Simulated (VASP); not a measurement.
Wanted: the native input for a VASP 6.6.1 run.

```yaml
Task: single point
Functional: r2SCAN
Potentials_or_basis: VASP PAW PBE potentials, release 64 (Cs_sv, H)
Cutoff: 520 eV
k_mesh: 8 × 8 × 8
Occupations: fermi-dirac, width 0.02 eV
Spin: non-collinear spin, zero start, spin-orbit coupling
Starting_moments: "[[0.0, 0.0, 0.0], [0.0, 0.0, 0.0]] μB"
Dipole_correction: no
Further_INCAR_settings: ALGO = Normal; EDIFF = 1e-06; NBANDS = 22
```

CsH:

```
Cs H
1.0
     0.00000    3.18800    3.18800
     3.18800    0.00000    3.18800
     3.18800    3.18800    0.00000
Cs H
1 1
Direct
  0.00000 0.00000 0.00000
  0.50000 0.50000 0.50000
```

One way to write it, as run:

POSCAR

```
CsH
1.0
    0.0000000000      3.1880000000      3.1880000000
    3.1880000000      0.0000000000      3.1880000000
    3.1880000000      3.1880000000      0.0000000000
Cs H
1 1
Direct
    0.0000000000      0.0000000000      0.0000000000
    0.5000000000      0.5000000000      0.5000000000
```

INCAR.step1

```
PREC = Accurate
ENCUT = 520
ISMEAR = -1
SIGMA = 0.02
LREAL = F
LASPH = T
NELM = 150
MAGMOM = 0 0 0 0 0 0
LSORBIT = T
GGA_COMPAT = F
NBANDS = 22
GGA = PE
ALGO = Normal
EDIFF = 1E-4
LWAVE = T
LCHARG = F
```

INCAR.step2

```
PREC = Accurate
ENCUT = 520
EDIFF = 1E-6
ISMEAR = -1
SIGMA = 0.02
LREAL = F
LASPH = T
NELM = 150
ALGO = Normal
ISIF = 2
LWAVE = F
LCHARG = F
MAGMOM = 0 0 0 0 0 0
LORBIT = 11
LSORBIT = T
GGA_COMPAT = F
LORBMOM = T
METAGGA = R2SCAN
LMIXTAU = T
NBANDS = 22
ISTART = 1
```

KPOINTS

```
Automatic mesh
0
Gamma
  8 8 8
```

Potentials or basis: VASP PAW PBE potentials, release 64 (Cs_sv, H).

The run is started by

```console
$ cat potpaw_PBE.64/Cs_sv/POTCAR potpaw_PBE.64/H/POTCAR > POTCAR
$ cp INCAR.step1 INCAR
$ mpirun -np 1 vasp_ncl > vasp.out
$ cp INCAR.step2 INCAR
$ mpirun -np 1 vasp_ncl > vasp.out
```

It gave:

```
Pressure                                              : 0.0 GPa
Net moment                                            : 0.00 μB per cell
Valence electrons inside the program's atomic spheres : Cs 6.59; H 0.49
```

Caveat: the PAW data sets were made with another functional, which shifts forces and pressure a little.

It took 6.2 min on 1 thread of AMD EPYC 9R45 96-Core Processor (Zen 5), with other jobs on the host, peak memory 0.45 GiB.
